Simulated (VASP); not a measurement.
# PbO2 (P4_2/mnm) in VASP: further runs

PbO2 is run at these levels: PBE+D3(BJ); tasks: single point, relaxation of cell and atoms.

Everything below comes from runs of VASP 6.6.1. Logs are shortened: lines on timing, memory, paths and dates and some standing lists are left out, and cuts for length are marked.

## Step 1: The cell of the first run

Symmetry: P4_2/mnm, No. 136, tetragonal system. Conventional cell: a = 4.958 Å, b = 4.958 Å, c = 3.388 Å, α = 90.00°, β = 90.00°, γ = 90.00°. Within 2.9 Å of Pb (site symmetry mmm) lie 6 O at 2.15 to 2.17 Å. O (site symmetry m2m) has 3 Pb at 2.15 to 2.17 Å and 1 O at 2.70 Å within 2.9 Å.

## Step 2: Single point, PBE+D3(BJ)

The input, INCAR:

```
PREC = Accurate ; ENCUT = 600
EDIFF = 1E-6 ; ISMEAR = 0
SIGMA = 0.1 ; LREAL = False
LASPH = True ; NELM = 120
ALGO = Normal ; ISIF = 2
LWAVE = False ; LCHARG = False
GGA = PE ; IVDW = 12
NBANDS = 35 ; GGA_COMPAT = False
```

The input, KPOINTS:

```
Automatic mesh
0
Gamma
  4 4 6
```

The input, POSCAR:

```
PbO2
1.0
    4.9577000000      0.0000000000      0.0000000000
    0.0000000000      4.9577000000      0.0000000000
    0.0000000000      0.0000000000      3.3879000000
Pb O
2 4
Direct
    0.0000000000      0.0000000000      0.0000000000
    0.5000000000      0.5000000000      0.5000000000
    0.3072000000      0.3072000000      0.0000000000
    0.1928000000      0.8072000000      0.5000000000
    0.6928000000      0.6928000000      0.0000000000
    0.8072000000      0.1928000000      0.5000000000
```

Potentials or basis: VASP PAW PBE potentials, release 64 (Pb_d, O).

Run with:

```bash
> cat potpaw_PBE.64/Pb_d/POTCAR potpaw_PBE.64/O/POTCAR > POTCAR
> mpirun -np 1 vasp_std > vasp.out
```

OUTCAR:

```text
PREC = Accurate
   ENCUT = 600
   EDIFF = 1E-6
   ISMEAR = 0
   LREAL = False
   LASPH = True
   NELM = 120
   ISIF = 2
   GGA = PE
   IVDW = 12
 IVDW          = 12

 ion  position               nearest neighbor table
   1  0.000  0.000  0.000-   3 2.15   5 2.15   4 2.17   6 2.17   4 2.17   6 2.17   2 3.89   2 3.89
                             2 3.89   2 3.89   2 3.89   2 3.89   2 3.89   2 3.89
   2  0.500  0.500  0.500-   4 2.15   6 2.15   5 2.17   3 2.17   3 2.17   5 2.17   1 3.89   1 3.89
                             1 3.89   1 3.89   1 3.89   1 3.89   1 3.89   1 3.89
   3  0.307  0.307  0.000-   1 2.15   2 2.17   2 2.17
   4  0.193  0.807  0.500-   2 2.15   1 2.17   1 2.17
   5  0.693  0.693  0.000-   1 2.15   2 2.17   2 2.17
   6  0.807  0.193  0.500-   2 2.15   1 2.17   1 2.17

  LATTYP: Found a simple tetragonal cell.
 ALAT       =     4.9577000000
 C/A-ratio  =     0.6833612361

  Lattice vectors:

 A1 = (   4.9577000000,   0.0000000000,   0.0000000000)
 A2 = (   0.0000000000,   4.9577000000,   0.0000000000)
 A3 = (   0.0000000000,   0.0000000000,   3.3879000000)

Analysis of symmetry for initial positions (statically):
=====================================================================
 Subroutine PRICEL returns:
 Original cell was already a primitive cell.

 Routine SETGRP: Setting up the symmetry group for a
 simple tetragonal supercell.

 Subroutine GETGRP returns: Found 16 space group operations
 (whereof  8 operations were pure point group operations)
 out of a pool of 16 trial point group operations.

The static configuration has the point symmetry D_2h.
 The point group associated with its full space group is D_4h.

Analysis of symmetry for dynamics (positions and initial velocities):
=====================================================================
 Subroutine PRICEL returns:
 Original cell was already a primitive cell.

 Routine SETGRP: Setting up the symmetry group for a
 simple tetragonal supercell.

 Subroutine GETGRP returns: Found 16 space group operations
 (whereof  8 operations were pure point group operations)
 out of a pool of 16 trial point group operations.

The dynamic configuration has the point symmetry D_2h.
 The point group associated with its full space group is D_4h.

 Subroutine INISYM returns: Found 16 space group operations
 (whereof  8 operations are pure point group operations),
 and found     1 'primitive' translations

----------------------------------------------------------------------------------------

                                     Primitive cell

  volume of cell :      83.2705

  direct lattice vectors                    reciprocal lattice vectors
     4.957700000  0.000000000  0.000000000     0.201706436  0.000000000  0.000000000
     0.000000000  4.957700000  0.000000000     0.000000000  0.201706436  0.000000000
     0.000000000  0.000000000  3.387900000     0.000000000  0.000000000  0.295168098

  length of vectors
     4.957700000  4.957700000  3.387900000     0.201706436  0.201706436  0.295168098

  position of ions in fractional coordinates (direct lattice)
     0.000000000  0.000000000  0.000000000
     0.500000000  0.500000000  0.500000000
     0.307200000  0.307200000  0.000000000
     0.192800000  0.807200000  0.500000000
     0.692800000  0.692800000  0.000000000
     0.807200000  0.192800000  0.500000000

  ion indices of the primitive-cell ions
   primitive index   ion index
                 1           1
                 2           2
                 3           3
                 4           4
                 5           5
                 6           6

----------------------------------------------------------------------------------------

 KPOINTS: Automatic mesh

Automatic generation of k-mesh.
 Grid dimensions read from file:
 generate k-points for:    4    4    6

 Generating k-lattice:

  Cartesian coordinates                     Fractional coordinates (reciprocal lattice)
     0.050426609  0.000000000  0.000000000     0.250000000  0.000000000  0.000000000
[... 57 lines left out ...]
  band No.  band energies     occupation
      1     -13.7980      2.00000
      2     -13.7270      2.00000
      3     -12.5935      2.00000
      4     -12.4660      2.00000
      5     -10.8722      2.00000
      6     -10.8717      2.00000
[... 27 lines left out ...]
     34      16.3327      0.00000
     35      16.4284      0.00000

 k-point     3 :       0.5000    0.0000    0.0000
  band No.  band energies     occupation
      1     -13.5497      2.00000
      2     -13.5497      2.00000
      3     -12.9130      2.00000
      4     -12.9130      2.00000
      5     -10.8632      2.00000
      6     -10.8632      2.00000
[... 27 lines left out ...]
     34      16.3324      0.00000
     35      16.7077      0.00000

 k-point     4 :       0.2500    0.2500    0.0000
  band No.  band energies     occupation
      1     -13.8682      2.00000
      2     -13.5509      2.00000
      3     -12.9198      2.00000
      4     -12.1837      2.00000
      5     -10.9410      2.00000
      6     -10.8828      2.00000
[... 27 lines left out ...]
     34      16.0784      0.00000
     35      16.4190      0.00000

 k-point     5 :       0.5000    0.2500    0.0000
  band No.  band energies     occupation
      1     -13.7306      2.00000
      2     -13.7306      2.00000
      3     -12.5614      2.00000
      4     -12.5614      2.00000
      5     -10.8747      2.00000
      6     -10.8747      2.00000
[... 638 lines left out ...]
 k-point    22 :       0.2500    0.2500    0.5000
  band No.  band energies     occupation
      1     -13.7101      2.00000
      2     -13.4026      2.00000
      3     -13.0954      2.00000
      4     -12.4763      2.00000
      5     -10.8983      2.00000
      6     -10.7244      2.00000
[... 27 lines left out ...]
     34      15.6200      0.00000
     35      16.6759      0.00000

 k-point    23 :       0.5000    0.2500    0.5000
  band No.  band energies     occupation
      1     -13.6080      2.00000
      2     -13.6080      2.00000
      3     -12.7569      2.00000
      4     -12.7569      2.00000
      5     -10.7184      2.00000
      6     -10.7184      2.00000
[... 27 lines left out ...]
     34      15.0872      0.00000
     35      17.1894      0.00000

 k-point    24 :       0.5000    0.5000    0.5000
  band No.  band energies     occupation
      1     -13.4209      2.00000
      2     -13.4209      2.00000
      3     -13.0788      2.00000
      4     -13.0788      2.00000
      5     -10.6889      2.00000
      6     -10.6889      2.00000
[... 27 lines left out ...]
     34      14.4271      0.00000
     35      17.8033      0.00000

------------------------ aborting loop because EDIFF is reached ----------------------------------------

 Edisp (eV)   -1.30084

 E8    (eV) :    -0.5532

  FORCE on cell =-STRESS in cart. coord.  units (eV):
  Direction    XX          YY          ZZ          XY          YZ          ZX
  --------------------------------------------------------------------------------------
  -------------------------------------------------------------------------------------
  Total       3.01539     3.01539     4.21263    -0.00000     0.00000     0.00000
  in kB      58.01801    58.01801    81.05367    -0.00000     0.00000     0.00000
  external pressure =       65.70 kB  Pullay stress =        0.00 kB

 VOLUME and BASIS-vectors are now :
 -----------------------------------------------------------------------------
  energy-cutoff  :      600.00
  volume of cell :       83.27
      direct lattice vectors                 reciprocal lattice vectors
     4.957700000  0.000000000  0.000000000     0.201706436  0.000000000  0.000000000
     0.000000000  4.957700000  0.000000000     0.000000000  0.201706436  0.000000000
     0.000000000  0.000000000  3.387900000     0.000000000  0.000000000  0.295168098

 POSITION                                       TOTAL-FORCE (eV/Angst)
 -----------------------------------------------------------------------------------
      0.00000      0.00000      0.00000         0.000000      0.000000      0.000000
      2.47885      2.47885      1.69395         0.000000      0.000000      0.000000
      1.52301      1.52301      0.00000        -0.057927     -0.057927     -0.000000
      0.95584      4.00186      1.69395         0.057927     -0.057927     -0.000000
      3.43469      3.43469      0.00000         0.057927      0.057927      0.000000
      4.00186      0.95584      1.69395        -0.057927      0.057927      0.000000
 -----------------------------------------------------------------------------------
    total drift:                                0.000000     -0.000000     -0.000000

  FREE ENERGIE OF THE ION-ELECTRON SYSTEM (eV)
  ---------------------------------------------------
  free  energy   TOTEN  =       -33.0261970800 eV

  energy  without entropy=      -33.0251577438  energy(sigma->0) =      -33.02567741
```

Wall time 2.3 min (1 thread of Oxide Virtual Turin-like, shared host); peak memory 0.21 GiB.

What came out:

| Item | Value |
| --- | --- |
| Free energy | -33.0262 eV |
| Pressure | 6.6 GPa |
| Largest force | 0.082 eV/Å |
| Band gap on the k mesh | 0.18 eV (least direct gap 0.65 eV) |
| Dispersion energy per atom | -0.217 eV |

Forces on the atoms (eV/Å):
```
Pb   0.000  0.000  0.000
Pb   0.000  0.000  0.000
O   -0.058 -0.058  0.000
O    0.058 -0.058  0.000
O    0.058  0.058  0.000
O   -0.058  0.058  0.000
```

Levels at points of the mesh, in eV from the valence-band top:
```
           k point  band 24  band 25  band 26  band 27  band 28  band 29
(0.00, 0.00, 0.00)    -0.47    -0.47    -0.47     0.18     4.54     6.08
(0.50, 0.00, 0.00)    -0.52    -0.28    -0.28     2.68     2.68     6.70
(0.50, 0.50, 0.00)    -0.53    -0.39    -0.39     3.11     3.11     6.99
(0.00, 0.00, 0.50)    -1.04    -0.70    -0.70     4.02     4.02     9.14
(0.50, 0.00, 0.50)    -0.70    -0.06    -0.06     4.34     4.34     7.59
(0.50, 0.50, 0.50)    -0.58    -0.44    -0.44     3.07     3.07     8.55
```

Caveat: the cell stands under pressure; spin-orbit coupling is left out, which moves the levels of the heavy elements. A k mesh can miss the band edges.

## Step 3: Single point, PBE+D3(BJ)

This run uses another cell than the first one, of 14.51 Å³/atom.

The input, INCAR:

```
PREC = Accurate
ENCUT = 600
EDIFF = 1E-6
ISMEAR = 0
SIGMA = 0.1
LREAL = F
LASPH = T
NELM = 120
ALGO = Normal
ISIF = 2
LWAVE = F
LCHARG = F
GGA = PE
IVDW = 12
NBANDS = 35
GGA_COMPAT = F
```

The input, KPOINTS:

```
regular mesh
0
Gamma
  8 8 10
```

The input, POSCAR:

```
PbO2
1.0
    5.0301633079      0.0000000000      0.0000000000
    0.0000000000      5.0301633079      0.0000000000
    0.0000000000      0.0000000000      3.4401093458
Pb O
2 4
Direct
    0.0000000000      0.0000000000      0.0000000000
    0.5000000000      0.5000000000      0.5000000000
    0.3074936826      0.3074936826      0.0000000000
    0.1925063174      0.8074936826      0.5000000000
    0.6925063174      0.6925063174      0.0000000000
    0.8074936826      0.1925063174      0.5000000000
```

Potentials or basis: VASP PAW PBE potentials, release 64 (Pb_d, O).

Run with:

```bash
> cat potpaw_PBE.64/Pb_d/POTCAR potpaw_PBE.64/O/POTCAR > POTCAR
> mpirun -np 1 vasp_std > vasp.out
```

It took 5.9 min on 1 thread of Oxide Virtual Turin-like, shared host; peak memory 0.36 GiB.

Results (log left out):

```yaml
Free_energy: -33.1015 eV
Pressure: 0.1 GPa
Largest_force: 0.007 eV/Å
Band_gap_on_the_k_mesh: 0.05 eV (least direct gap 0.07 eV)
Dispersion_energy_per_atom: -0.207 eV
```

Forces in eV/Å, atoms in the order of the input:
```
Pb   0.000  0.000  0.000
Pb   0.000  0.000  0.000
O   -0.005 -0.005  0.000
O    0.005 -0.005  0.000
O    0.005  0.005  0.000
O   -0.005  0.005  0.000
```

Stress tensor (GPa, compression positive):
```
0.07 0.00 0.00
0.00 0.07 0.00
0.00 0.00 0.23
```

Levels at points of the mesh, in eV from the valence-band top:
```csv
k point,band 23,band 24,band 25,band 26,band 27,band 28,band 29,band 30
"(0.00, 0.00, 0.00)",-0.61,-0.61,-0.54,-0.54,0.11,4.04,5.81,5.81
"(0.50, 0.00, 0.00)",-0.64,-0.64,-0.34,-0.34,2.25,2.25,6.41,6.41
"(0.50, 0.50, 0.00)",-0.66,-0.66,-0.44,-0.44,2.64,2.64,6.64,6.64
"(0.00, 0.00, 0.50)",-1.03,-1.03,-0.73,-0.73,3.56,3.56,8.77,8.77
"(0.50, 0.00, 0.50)",-0.71,-0.71,-0.21,-0.21,3.85,3.85,7.20,7.20
"(0.50, 0.50, 0.50)",-0.62,-0.62,-0.47,-0.47,2.67,2.67,8.26,8.26
```

Caveat: spin-orbit coupling is left out, which moves the levels of the heavy elements.

## Step 4: Single point, PBE+D3(BJ)

This run uses another cell than the first one, of 14.50 Å³/atom.

The input, INCAR:

```
SYSTEM = PbO2
PREC     = Accurate       ! precision mode
ENCUT    = 600            ! plane-wave cutoff, eV
EDIFF    = 1E-6           ! SCF threshold, eV
ISMEAR   = 0              ! smearing method
SIGMA    = 0.01           ! smearing width, eV
LREAL    = .FALSE.        ! projectors in reciprocal space
LASPH    = .TRUE.         ! aspherical terms in the spheres
NELM     = 120            ! most SCF steps
ALGO     = Normal         ! electronic algorithm
ISIF     = 2              ! what is computed and relaxed
LWAVE    = .FALSE.        ! write WAVECAR
LCHARG   = .FALSE.        ! write CHGCAR
GGA      = PE             ! functional
IVDW     = 12             ! dispersion correction
NBANDS   = 35             ! bands
GGA_COMPAT= .FALSE.
```

The input, KPOINTS:

```
regular mesh
0
G
  8 8 10
  0 0 0
```

The input, POSCAR:

```
PbO2
1.0
    5.0292810994      0.0000000000      0.0000000000
    0.0000000000      5.0292810994      0.0000000000
    0.0000000000      0.0000000000      3.4401542276
Pb O
2 4
Direct
    0.0000000000      0.0000000000      0.0000000000
    0.5000000000      0.5000000000      0.5000000000
    0.3075191200      0.3075191200      0.0000000000
    0.1924808800      0.8075191200      0.5000000000
    0.6924808800      0.6924808800      0.0000000000
    0.8075191200      0.1924808800      0.5000000000
```

Run with:

```bash
> cat potpaw_PBE.64/Pb_d/POTCAR potpaw_PBE.64/O/POTCAR > POTCAR
> mpirun -np 1 vasp_std > vasp.out
```

Wall time 5.5 min (1 thread of Oxide Virtual Turin-like, shared host); peak memory 0.36 GiB.

The run converged. Its results:

- Free energy: -33.1000 eV
- Pressure: 0.1 GPa
- Largest force: 0.008 eV/Å
- Band gap on the k mesh: 0.05 eV (least direct gap 0.07 eV)
- Dispersion energy per atom: -0.207 eV

Forces in eV/Å, atoms in the order of the input:
```
Pb   0.000  0.000  0.000
Pb   0.000  0.000  0.000
O   -0.006 -0.006  0.000
O    0.006 -0.006  0.000
O    0.006  0.006  0.000
O   -0.006  0.006  0.000
```

Stress tensor (GPa, compression positive):
```
0.07 0.00 0.00
0.00 0.07 0.00
0.00 0.00 0.22
```

Levels at points of the mesh, in eV from the valence-band top:
```csv
k point,band 24,band 25,band 26,band 27,band 28,band 29
"(0.00, 0.00, 0.00)",-0.61,-0.54,-0.54,0.11,4.04,5.81
"(0.50, 0.00, 0.00)",-0.64,-0.34,-0.34,2.25,2.25,6.41
"(0.50, 0.50, 0.00)",-0.66,-0.44,-0.44,2.64,2.64,6.64
"(0.00, 0.00, 0.50)",-1.03,-0.73,-0.73,3.56,3.56,8.77
"(0.50, 0.00, 0.50)",-0.71,-0.21,-0.21,3.86,3.86,7.21
"(0.50, 0.50, 0.50)",-0.62,-0.47,-0.47,2.67,2.67,8.26
```

Caveat: spin-orbit coupling is left out, which moves the levels of the heavy elements. A k mesh can miss the band edges.

## Step 5: Relaxation of cell and atoms, PBE+D3(BJ)

This run uses another cell than the first one, of 14.50 Å³/atom.

The input, INCAR:

```
PREC     = Accurate       # precision mode
ENCUT    = 600            # plane-wave cutoff, eV
EDIFF    = 1E-7           # SCF threshold, eV
ISMEAR   = 0              # smearing method
SIGMA    = 0.1            # smearing width, eV
LREAL    = False          # projectors in reciprocal space
LASPH    = True           # aspherical terms in the spheres
NELM     = 120            # most SCF steps
ALGO     = Normal         # electronic algorithm
ISIF     = 3              # what is computed and relaxed
LWAVE    = False          # write WAVECAR
LCHARG   = False          # write CHGCAR
GGA      = PE             # functional
IVDW     = 12             # dispersion correction
IBRION   = 2              # ionic algorithm
NSW      = 100            # ionic steps
EDIFFG   = -0.002         # ionic threshold
GGA_COMPAT= False        
NELMIN   = 4
```

The input, KPOINTS:

```
Automatic mesh
0
Gamma
  8 8 10
```

POSCAR is that of step 4.

Run with:

```bash
> cat potpaw_PBE.64/Pb_d/POTCAR potpaw_PBE.64/O/POTCAR > POTCAR
> mpirun -np 1 vasp_std > vasp.out
```

It took 18 min on 1 thread of Oxide Virtual Turin-like, shared host; peak memory 0.35 GiB.

The run converged. Its results:

```
Free energy                           : -33.1015 eV
Relaxed volume                        : 14.52 Å³/atom
Relaxed cell                          : a = 5.029 Å, b = 5.029 Å, c = 3.444 Å, α = 90.00°, β = 90.00°, γ = 90.00°
Space group after relaxing (to 0.1 Å) : P4_2/mnm (No. 136)
Energy gained by relaxing             : 0.0 meV/atom
Ionic steps                           : 6
Pressure after relaxing               : 0.0 GPa
Band gap on the k mesh                : 0.05 eV (least direct gap 0.06 eV)
Dispersion energy per atom            : -0.207 eV
```

Final structure:
```
Pb O
1.0
     5.02919    0.00000    0.00000
     0.00000    5.02919    0.00000
     0.00000    0.00000    3.44367
Pb O
2 4
Cartesian
  0.0000 0.0000 0.0000
  2.5146 2.5146 1.7218
  1.5461 1.5461 0.0000
  0.9685 4.0607 1.7218
  3.4831 3.4831 0.0000
  4.0607 0.9685 1.7218
```

Levels at points of the mesh, in eV from the valence-band top:
| k point | band 23 | band 24 | band 25 | band 26 | band 27 | band 28 | band 29 | band 30 |
| --- | --- | --- | --- | --- | --- | --- | --- | --- |
| (0.00, 0.00, 0.00) | -0.61 | -0.61 | -0.54 | -0.54 | 0.11 | 4.03 | 5.80 | 5.80 |
| (0.50, 0.00, 0.00) | -0.64 | -0.64 | -0.34 | -0.34 | 2.25 | 2.25 | 6.40 | 6.40 |
| (0.50, 0.50, 0.00) | -0.66 | -0.66 | -0.43 | -0.43 | 2.63 | 2.63 | 6.63 | 6.63 |
| (0.00, 0.00, 0.50) | -1.03 | -1.03 | -0.73 | -0.73 | 3.55 | 3.55 | 8.76 | 8.76 |
| (0.50, 0.00, 0.50) | -0.71 | -0.71 | -0.21 | -0.21 | 3.85 | 3.85 | 7.20 | 7.20 |
| (0.50, 0.50, 0.50) | -0.62 | -0.62 | -0.47 | -0.47 | 2.66 | 2.66 | 8.26 | 8.26 |

Caveat: spin-orbit coupling is left out, which moves the levels of the heavy elements.

## Step 6: Overview

| task | cell | k mesh | smearing | gap on the mesh (eV) | pressure (GPa) | largest force (eV/Å) |
| --- | --- | --- | --- | --- | --- | --- |
| single point | a = 4.958, b = 4.958, c = 3.388 Å, 6 atoms, atomic positions A | 4 × 4 × 6 | gaussian 0.1 eV | 0.18 | 6.6 | 0.08 |
| single point | a = 5.030, b = 5.030, c = 3.440 Å, 6 atoms, atomic positions B | 8 × 8 × 10 | gaussian 0.1 eV | 0.05 | 0.1 | 0.01 |
| single point | a = 5.029, b = 5.029, c = 3.440 Å, 6 atoms, atomic positions B | 8 × 8 × 10 | gaussian 0.01 eV | 0.05 | 0.1 | 0.01 |
| relaxation of cell and atoms | relaxed from a = 5.029, b = 5.029, c = 3.440 Å, 6 atoms, atomic positions B | 8 × 8 × 10 | gaussian 0.1 eV | 0.05 | 0.0 | - |

Alike in all rows: level PBE+D3(BJ); potentials or basis VASP PAW PBE potentials, release 64 (Pb_d, O); no spin polarisation; cutoff (eV) 600.

Caveats: spin-orbit coupling is left out, which moves the levels of the heavy elements; the cell stands under pressure (at least some runs).

Absolute energies hang on the potentials; compare differences alone.
